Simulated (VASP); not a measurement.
A run of VASP 6.6.1 is set up as follows.

File INCAR:

```
PREC = Accurate
ENCUT = 520
EDIFF = 1E-7
ISMEAR = 0
SIGMA = 0.05
LREAL = False
LASPH = True
NELM = 150
ALGO = Normal
ISIF = 2
LWAVE = False
LCHARG = False
ISPIN = 2
MAGMOM = 6 -6 0 0 0 0
LORBIT = 11
LMAXMIX = 6
LDAU = True
LDAUTYPE = 2
LDAUL = 3 -1
LDAUU = 1 0
LDAUJ = 0 0
LDAUPRINT = 1
GGA = PE
NBANDS = 43
```

Contents of KPOINTS:

```
regular mesh
0
Gamma
  5 5 3
```

POSCAR

```
CmSe2
1.0
    4.3024139615      0.0000000000      0.0000000000
    0.0000000000      4.3024139615      0.0000000000
    0.0000000000      0.0000000000      7.5852290926
Cm Se
2 4
Direct
    0.5000000000      0.0000000000      0.2058000000
    0.0000000000      0.5000000000      0.7942000000
    0.5000000000      0.0000000000      0.6497000000
    0.0000000000      0.5000000000      0.3503000000
    0.0000000000      0.0000000000      0.0000000000
    0.5000000000      0.5000000000      0.0000000000
```

Potentials or basis: VASP PAW PBE potentials, release 64 (Cm, Se).

Launch:

```bash
$ cat potpaw_PBE.64/Cm/POTCAR potpaw_PBE.64/Se/POTCAR > POTCAR
$ mpirun -np 1 vasp_std > vasp.out
```

Problem. What does it give for the pressure?

Solution. 12.8 GPa.

Problem. Predict the band gap on the k mesh.

Solution. Zero (filled and empty bands overlap).

Problem. Predict the net moment.

Solution. 0.00 μB per cell.

Problem. What does it give for the largest force?

Solution. 5.171 eV/Å.

Forces on the atoms (eV/Å):
```
Cm   0.000  0.000  5.171
Cm   0.000  0.000 -5.171
Se   0.000  0.000 -0.564
Se   0.000  0.000  0.564
Se   0.000  0.000  0.000
Se   0.000  0.000  0.000
```

Caveat: the magnetic or orbital state may not be the lowest; the cell stands under pressure; spin-orbit coupling is left out, which moves the levels of the heavy elements; forces of over 1 eV/Å act on the atoms, so gaps and moduli don't describe the material at rest.

Run time: the PBE+U single point behind this (6 atoms in its input) needed 3.9 min on one MPI rank of Intel Xeon 6975P-C (Granite Rapids). The host was shared with other jobs.
